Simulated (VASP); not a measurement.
# AlN (F-43m) in VASP: a series of runs

Runs on AlN. Level: LDA. Tasks: single point.

Program: VASP 6.6.1. These are calculated values, not measurements. Logs are shortened: lines on timing, memory, paths and dates and some standing lists are left out, and cuts for length are marked.

**1. The cell of the first run**

The structure is cubic, space group F-43m (No. 216). Conventional cell: a = 4.299 Å, b = 4.299 Å, c = 4.299 Å, α = 90.00°, β = 90.00°, γ = 90.00°. Al (site symmetry -43m) has 4 N at 1.86 Å within 2.5 Å. N (site symmetry -43m) has 4 Al at 1.86 Å within 2.5 Å.

**2. Single point, LDA**

Contents of INCAR:

```
PREC = Accurate
ENCUT = 600
EDIFF = 1E-6
ISMEAR = 0
SIGMA = 0.01
LREAL = F
LASPH = T
NELM = 120
ALGO = Normal
ISIF = 2
LWAVE = F
LCHARG = F
NBANDS = 11
GGA_COMPAT = F
```

Contents of KPOINTS:

```
regular mesh
0
Gamma
  8 8 8
```

Contents of POSCAR:

```
AlN
1.0
    0.0000000000      2.1493314700      2.1493314700
    2.1493314700      0.0000000000      2.1493314700
    2.1493314700      2.1493314700      0.0000000000
Al N
1 1
Direct
    0.0000000000      0.0000000000      0.0000000000
    0.2500000000      0.2500000000      0.2500000000
```

Potentials or basis: VASP PAW LDA potentials, release 64 (Al, N).

Run with:

```console
cat potpaw_LDA.64/Al/POTCAR potpaw_LDA.64/N/POTCAR > POTCAR
mpirun -np 1 vasp_std > vasp.out
```

OUTCAR:

```text
PREC = Accurate
   ENCUT = 600
   EDIFF = 1E-6
   ISMEAR = 0
   LREAL = F
   LASPH = T
   NELM = 120
   ISIF = 2

 ion  position               nearest neighbor table
   1  0.000  0.000  0.000-   2 1.86   2 1.86   2 1.86   2 1.86
   2  0.250  0.250  0.250-   1 1.86   1 1.86   1 1.86   1 1.86

  LATTYP: Found a face centered cubic cell.
 ALAT       =     4.2986629400

  Lattice vectors:

 A1 = (   0.0000000000,   2.1493314700,   2.1493314700)
 A2 = (   2.1493314700,   0.0000000000,   2.1493314700)
 A3 = (   2.1493314700,   2.1493314700,   0.0000000000)

Analysis of symmetry for initial positions (statically):
=====================================================================
 Subroutine PRICEL returns:
 Original cell was already a primitive cell.

 Routine SETGRP: Setting up the symmetry group for a
 face centered cubic supercell.

 Subroutine GETGRP returns: Found 24 space group operations
 (whereof 24 operations were pure point group operations)
 out of a pool of 48 trial point group operations.

The static configuration has the point symmetry T_d .

Analysis of symmetry for dynamics (positions and initial velocities):
=====================================================================
 Subroutine PRICEL returns:
 Original cell was already a primitive cell.

 Routine SETGRP: Setting up the symmetry group for a
 face centered cubic supercell.

 Subroutine GETGRP returns: Found 24 space group operations
 (whereof 24 operations were pure point group operations)
 out of a pool of 48 trial point group operations.

The dynamic configuration has the point symmetry T_d .

 Subroutine INISYM returns: Found 24 space group operations
 (whereof 24 operations are pure point group operations),
 and found     1 'primitive' translations

----------------------------------------------------------------------------------------

                                     Primitive cell

  volume of cell :      19.8582

  direct lattice vectors                    reciprocal lattice vectors
     0.000000000  2.149331470  2.149331470    -0.232630475  0.232630475  0.232630475
     2.149331470  0.000000000  2.149331470     0.232630475 -0.232630475  0.232630475
     2.149331470  2.149331470  0.000000000     0.232630475  0.232630475 -0.232630475

  length of vectors
     3.039613715  3.039613715  3.039613715     0.402927801  0.402927801  0.402927801

  position of ions in fractional coordinates (direct lattice)
     0.000000000  0.000000000  0.000000000
     0.250000000  0.250000000  0.250000000

  ion indices of the primitive-cell ions
   primitive index   ion index
                 1           1
                 2           2

----------------------------------------------------------------------------------------

 KPOINTS: regular mesh

Automatic generation of k-mesh.
 Grid dimensions read from file:
 generate k-points for:    8    8    8

 Generating k-lattice:

  Cartesian coordinates                     Fractional coordinates (reciprocal lattice)
    -0.029078809  0.029078809  0.029078809     0.125000000  0.000000000  0.000000000
     0.029078809 -0.029078809  0.029078809     0.000000000  0.125000000  0.000000000
     0.029078809  0.029078809 -0.029078809     0.000000000  0.000000000  0.125000000

  Length of vectors
     0.050365975  0.050365975  0.050365975

  Shift w.r.t. Gamma in fractional coordinates (k-lattice)
     0.000000000  0.000000000  0.000000000

 Subroutine IBZKPT returns following result:
 ===========================================

 Found     29 irreducible k-points:

 Following reciprocal coordinates:
            Coordinates               Weight
  0.000000  0.000000  0.000000      1.000000
  0.125000  0.000000  0.000000      8.000000
  0.250000  0.000000  0.000000      8.000000
  0.375000  0.000000  0.000000      8.000000
  0.500000  0.000000  0.000000      4.000000
  0.125000  0.125000  0.000000      6.000000
[... 16 lines left out ...]
  0.500000  0.250000  0.125000     48.000000
 -0.375000  0.250000  0.125000     24.000000
 [... further k-points ...]
   k-points           NKPTS =     29   k-points in BZ     NKDIM =     29   number of bands    NBANDS=     11
   number of dos      NEDOS =    301   number of ions     NIONS =      2
   total plane-waves  NPLWV =  13824
   dimension x,y,z NGX =    24 NGY =   24 NGZ =   24
   dimension x,y,z NGXF=    48 NGYF=   48 NGZF=   48
   ions per type =               1   1
   NGX,Y,Z   is equivalent  to a cutoff of  13.13, 13.13, 13.13 a.u.
   NGXF,Y,Z  is equivalent  to a cutoff of  26.25, 26.25, 26.25 a.u.
 SYSTEM =  unknown system
   PREC   = accura    normal or accurate (medium, high low for compatibility)
   ISTART =      0    job   : 0-new  1-cont  2-samecut
   ICHARG =      2    charge: 1-file 2-atom 10-const
   ISPIN  =      1    spin polarized calculation?
   LNONCOLLINEAR =      F non collinear calculations
   LSORBIT =      F    spin-orbit coupling
   LASPH  =      T    aspherical Exc in radial PAW
   ENCUT  =  600.0 eV  44.10 Ry    6.64 a.u.   6.07  6.07  6.07*2*pi/ulx,y,z
   NELM   =    120;   NELMIN=  2; NELMDL= -5     # of ELM steps
   EDIFF  = 0.1E-05   stopping-criterion for ELM
   LREAL  =      F    real-space projection
   EDIFFG = 0.1E-04   stopping-criterion for IOM
   NSW    =      0    number of steps for IOM
   IBRION =     -1    ionic relax: 0-MD 1-quasi-New 2-CG
   NFREE  =      0    steps in history (QN), initial steepest desc. (CG)
   ISIF   =      2    stress and relaxation
   ISYM   =      2    0-nonsym 1-usesym 2-fastsym
   POTIM  = 0.5000    time-step for ionic-motion
   TEBEG  =    0.0;   TEEND  =   0.0 temperature during run
   PSTRESS=    0.0 pullay stress
   NELECT =       8.0000    total number of electrons
   NUPDOWN=      -1.0000    fix difference up-down
   EMIN   =  10.00;   EMAX   =-10.00  energy-range for DOS
   EFERMI =   0.00;   METHOD = LEGACY
   ISMEAR =     0;   SIGMA  =   0.01  broadening in eV -4-tet -1-fermi 0-gaus
   EFERMI_NEDOS =   21; number of points for ismear=-14 and -15
   IALGO  =     38    algorithm
   IMIX   =      4    mixing-type and parameters
     AMIX     =   0.40;   BMIX     =  1.00
     AMIX_MAG =   1.60;   BMIX_MAG =  1.00
  volume/ion in A,a.u.               =       9.93        67.00
  Fermi-wavevector in a.u.,A,eV,Ry     =   1.209089  2.284846 19.890290  1.461895
  Thomas-Fermi vector in A             =   2.344677
   LORBIT       =      0    0 simple, 1 ext, 2 COOP (PROOUT), +10 PAW based schemes
   GGA     = CA    functional components
   LHFCALC =     F    Hartree Fock is set to
   AEXX    =    0.0000 exact exchange contribution
   IVDW    =     0    specifies the selected vdW correction
   LEPSILON=     F    determine dielectric tensor
   LRPA    =     F    only Hartree local field effects (RPA)
 non-spin polarized calculation
 Gauss-broadening in eV      SIGMA  =   0.01
  energy-cutoff  :      600.00
  volume of cell :       19.86
 maximum number of plane-waves:       684
   NGX = 13   NGY = 13   NGZ = 13

 number of electron       7.9999999 magnetization

 Free energy of the ion-electron system (eV)
  ---------------------------------------------------
  ext. energy  EPLUGINS =         0.00000000
  ---------------------------------------------------
  free energy    TOTEN  =       -16.36040026 eV

  energy without entropy =      -16.36040026  energy(sigma->0) =      -16.36040026

 E-fermi :   6.2863     XC(G=0): -11.4770

 val. band max:        6.1712590391   @ k =   0.0000   0.0000   0.0000
 cond. band min:       9.4138540394   @ k =   0.5000   0.5000   0.0000
 fundamental gap:      3.2425950002
 Fermi energy:         6.2863192119

 k-point     1 :       0.0000    0.0000    0.0000
  band No.  band energies     occupation
      1      -8.9377      2.00000
      2       6.1713      2.00000
      3       6.1713      2.00000
      4       6.1713      2.00000
      5      10.8406      0.00000
      6      18.9818      0.00000
      7      18.9818      0.00000
      8      18.9818      0.00000
      9      24.0774      0.00000
     10      24.0774      0.00000
     11      25.5579      0.00000

 k-point     2 :       0.1250    0.0000    0.0000
  band No.  band energies     occupation
      1      -8.6924      2.00000
      2       4.9901      2.00000
      3       6.0909      2.00000
      4       6.0909      2.00000
      5      11.7428      0.00000
      6      18.4156      0.00000
      7      19.1582      0.00000
      8      19.1582      0.00000
      9      22.4985      0.00000
     10      22.4985      0.00000
     11      24.4840      0.00000

 k-point     3 :       0.2500    0.0000    0.0000
  band No.  band energies     occupation
      1      -8.0138      2.00000
      2       2.8353      2.00000
      3       5.9102      2.00000
      4       5.9102      2.00000
      5      13.0135      0.00000
      6      17.4033      0.00000
      7      18.6875      0.00000
      8      18.6875      0.00000
      9      22.6760      0.00000
     10      22.6760      0.00000
     11      23.7246      0.00000

 k-point     4 :       0.3750    0.0000    0.0000
  band No.  band energies     occupation
      1      -7.1383      2.00000
      2       0.9001      2.00000
      3       5.7456      2.00000
      4       5.7456      2.00000
      5      13.6925      0.00000
      6      16.5952      0.00000
      7      17.7884      0.00000
      8      17.7884      0.00000
      9      24.0809      0.00000
     10      24.7912      0.00000
     11      24.7912      0.00000

 k-point     5 :       0.5000    0.0000    0.0000
  band No.  band energies     occupation
      1      -6.6692      2.00000
      2       0.0556      2.00000
      3       5.6816      2.00000
      4       5.6816      2.00000
      5      13.8791      0.00000
      6      16.2658      0.00000
      7      17.4337      0.00000
      8      17.4337      0.00000
      9      24.5565      0.00000
     10      26.6234      0.00000
     11      26.6234      0.00000
[... 211 lines left out ...]
 k-point    21 :       0.5000    0.5000    0.0000
  band No.  band energies     occupation
      1      -5.9620      2.00000
      2       1.0660      2.00000
      3       4.3278      2.00000
      4       4.3278      2.00000
      5       9.4139      0.00000
      6      14.8704      0.00000
      7      20.5828      0.00000
      8      22.2557      0.00000
      9      22.2557      0.00000
     10      30.4818      0.00000
     11      30.6801      0.00000

 k-point    22 :       0.3750    0.2500    0.1250
  band No.  band energies     occupation
      1      -7.4640      2.00000
      2       2.5307      2.00000
      3       4.6291      2.00000
      4       5.5517      2.00000
      5      13.1878      0.00000
      6      16.9358      0.00000
      7      17.2802      0.00000
      8      19.6877      0.00000
      9      21.0901      0.00000
     10      25.6136      0.00000
     11      28.2046      0.00000

 k-point    23 :       0.5000    0.2500    0.1250
  band No.  band energies     occupation
      1      -6.7024      2.00000
      2       1.3814      2.00000
      3       4.0198      2.00000
      4       5.2066      2.00000
      5      13.3049      0.00000
      6      16.0848      0.00000
      7      18.0129      0.00000
      8      19.2787      0.00000
      9      22.5146      0.00000
     10      26.1895      0.00000
     11      28.4010      0.00000

 k-point    24 :      -0.3750    0.2500    0.1250
  band No.  band energies     occupation
      1      -6.3145      2.00000
      2       0.8024      2.00000
      3       3.8670      2.00000
      4       5.0089      2.00000
      5      13.3180      0.00000
      6      15.7190      0.00000
      7      18.6261      0.00000
      8      19.1159      0.00000
      9      23.7233      0.00000
     10      25.2640      0.00000
     11      28.6713      0.00000

 [... further k-points ...]

------------------------ aborting loop because EDIFF is reached ----------------------------------------

  FORCE on cell =-STRESS in cart. coord.  units (eV):
  Direction    XX          YY          ZZ          XY          YZ          ZX
  --------------------------------------------------------------------------------------
  -------------------------------------------------------------------------------------
  Total        0.9183931      0.9183931      0.9183931      0.0000000      0.0000000     -0.0000000
  in kB       74.0967213     74.0967213     74.0967213      0.0000000      0.0000000     -0.0000000
  external PRESSURE =      74.0967213 kB  Pullay stress =       0.0000000 kB

 VOLUME and BASIS-vectors are now :
 -----------------------------------------------------------------------------
  energy-cutoff  :      600.00
  volume of cell :       19.86
      direct lattice vectors                 reciprocal lattice vectors
     0.000000000  2.149331470  2.149331470    -0.232630475  0.232630475  0.232630475
     2.149331470  0.000000000  2.149331470     0.232630475 -0.232630475  0.232630475
     2.149331470  2.149331470  0.000000000     0.232630475  0.232630475 -0.232630475

 POSITION                                       TOTAL-FORCE (eV/Angst)
 -----------------------------------------------------------------------------------
      0.00000      0.00000      0.00000         0.000000      0.000000      0.000000
      1.07467      1.07467      1.07467        -0.000000     -0.000000     -0.000000
 -----------------------------------------------------------------------------------
    total drift:                               -0.000000     -0.000000     -0.000000

  FREE ENERGIE OF THE ION-ELECTRON SYSTEM (eV)
  ---------------------------------------------------
  free  energy   TOTEN  =       -16.3604002554 eV

  energy  without entropy=      -16.3604002554  energy(sigma->0) =      -16.36040026
```

Wall time 5.7 s (1 thread of Intel Xeon 8481C, shared host); peak memory 0.13 GiB.

What came out:

```
Free energy            : -16.3604 eV
Pressure               : 7.4 GPa
Band gap on the k mesh : 3.24 eV (least direct gap 4.67 eV)
```

Levels at points of the mesh, in eV from the valence-band top:
```
           k point  band 1  band 2  band 3  band 4  band 5  band 6  band 7  band 8  band 9
(0.00, 0.00, 0.00)  -15.11    0.00    0.00    0.00    4.67   12.81   12.81   12.81   17.91
(0.50, 0.00, 0.00)  -12.84   -6.12   -0.49   -0.49    7.71   10.09   11.26   11.26   18.39
(0.50, 0.50, 0.00)  -12.13   -5.11   -1.84   -1.84    3.24    8.70   14.41   16.08   16.08
```

Caveat: the cell stands under pressure.

(Part 1 of 2 ends here.)
